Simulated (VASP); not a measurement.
Write the native input for VASP 6.6.1 that does the following.

```
Task                   : single point
Functional             : r2SCAN
Potentials or basis    : VASP PAW PBE potentials, release 64 (Al, H)
Cutoff                 : 520 eV
k mesh                 : 4 × 4 × 4
Occupations            : methfessel-paxton, width 0.1 eV
Spin                   : no spin polarisation
Dipole correction      : no
Further INCAR settings : LREAL = Auto; ALGO = Normal; EDIFF = 1e-07; NBANDS = 61
```

Al27H (a cell with a defect):

```
CELL_PARAMETERS angstrom
0.00000 5.98685 5.98685
5.98685 0.00000 5.98685
5.98685 5.98685 0.00000
ATOMIC_POSITIONS crystal
Al 0.00273 0.99727 0.99727
Al 0.00273 0.99727 0.33606
Al 0.00022 0.99978 0.66667
Al 0.00273 0.33606 0.99727
Al 0.99964 0.33298 0.33298
Al 0.99964 0.33298 0.66773
Al 0.00022 0.66667 0.99978
Al 0.99964 0.66773 0.33298
Al 0.00022 0.66667 0.66667
Al 0.33227 0.00036 0.00036
Al 0.33333 0.99978 0.33355
Al 0.33333 0.99978 0.66667
Al 0.33333 0.33355 0.99978
Al 0.33440 0.33298 0.33298
Al 0.33333 0.33355 0.66667
Al 0.33333 0.66667 0.99978
Al 0.33333 0.66667 0.33355
Al 0.33333 0.66667 0.66667
Al 0.66702 0.00036 0.00036
Al 0.66394 0.99727 0.33606
Al 0.66702 0.00036 0.66560
Al 0.66394 0.33606 0.99727
Al 0.66394 0.33606 0.33606
Al 0.66645 0.33355 0.66667
Al 0.66702 0.66560 0.00036
Al 0.66645 0.66667 0.33355
Al 0.66645 0.66667 0.66667
H 0.83333 0.16667 0.16667
```

One way to write it, as run:

POSCAR

```
Al27H
1.0
    0.0000000000      5.9868466466      5.9868466466
    5.9868466466      0.0000000000      5.9868466466
    5.9868466466      5.9868466466      0.0000000000
Al H
27 1
Direct
    0.0027266020     -0.0027266020     -0.0027266020
    0.0027266020     -0.0027266020      0.3360599353
    0.0002189933     -0.0002189933      0.6666666667
    0.0027266020      0.3360599353     -0.0027266020
   -0.0003554756      0.3329778577      0.3329778577
   -0.0003554756      0.3329778577      0.6677330936
    0.0002189933      0.6666666667     -0.0002189933
   -0.0003554756      0.6677330936      0.3329778577
    0.0002189933      0.6666666667      0.6666666667
    0.3322669064      0.0003554756      0.0003554756
    0.3333333333     -0.0002189933      0.3335523266
    0.3333333333     -0.0002189933      0.6666666667
    0.3333333333      0.3335523266     -0.0002189933
    0.3343997602      0.3329778577      0.3329778577
    0.3333333333      0.3335523266      0.6666666667
    0.3333333333      0.6666666667     -0.0002189933
    0.3333333333      0.6666666667      0.3335523266
    0.3333333333      0.6666666667      0.6666666667
    0.6670221423      0.0003554756      0.0003554756
    0.6639400647     -0.0027266020      0.3360599353
    0.6670221423      0.0003554756      0.6656002398
    0.6639400647      0.3360599353     -0.0027266020
    0.6639400647      0.3360599353      0.3360599353
    0.6664476734      0.3335523266      0.6666666667
    0.6670221423      0.6656002398      0.0003554756
    0.6664476734      0.6666666667      0.3335523266
    0.6664476734      0.6666666667      0.6666666667
   -0.1666666667      0.1666666667      0.1666666667
```

INCAR.step1

```
SYSTEM = Al27H
PREC = Accurate
ENCUT = 520
ISMEAR = 1
SIGMA = 0.1
LREAL = Auto
LASPH = .TRUE.
NELM = 80
NBANDS = 61
GGA = PE
ALGO = Normal
EDIFF = 1E-4
LWAVE = .TRUE.
LCHARG = .FALSE.
```

INCAR.step2

```
SYSTEM = Al27H
PREC = Accurate
ENCUT = 520
EDIFF = 1E-7
ISMEAR = 1
SIGMA = 0.1
LREAL = Auto
LASPH = .TRUE.
NELM = 80
ALGO = Normal
ISIF = 2
LWAVE = .FALSE.
LCHARG = .TRUE.
METAGGA = R2SCAN
LMIXTAU = .TRUE.
LELF = .TRUE.
LVHAR = .TRUE.
NBANDS = 61
ISTART = 1
```

KPOINTS

```
regular mesh
0
G
  4 4 4
  0 0 0
```

Potentials or basis: VASP PAW PBE potentials, release 64 (Al, H).

Command:

```console
$ cat potpaw_PBE.64/Al/POTCAR potpaw_PBE.64/H/POTCAR > POTCAR
$ cp INCAR.step1 INCAR
$ mpirun -np 1 vasp_std > vasp.out
$ cp INCAR.step2 INCAR
$ mpirun -np 1 vasp_std > vasp.out
```

Results of the run:

```json
{
  "Pressure": "0.4 GPa",
  "Largest force": "0.005 eV/Å",
  "Band gap on the k mesh": "zero (bands 41 and 42 overlap by 1.01 eV)"
}
```

Caveat: the PAW data sets were made with another functional, which shifts forces and pressure a little.

Wall time 15 min on 1 thread of AMD EPYC 9R45 (Zen 5), with other jobs on the host, peak memory 0.64 GiB.
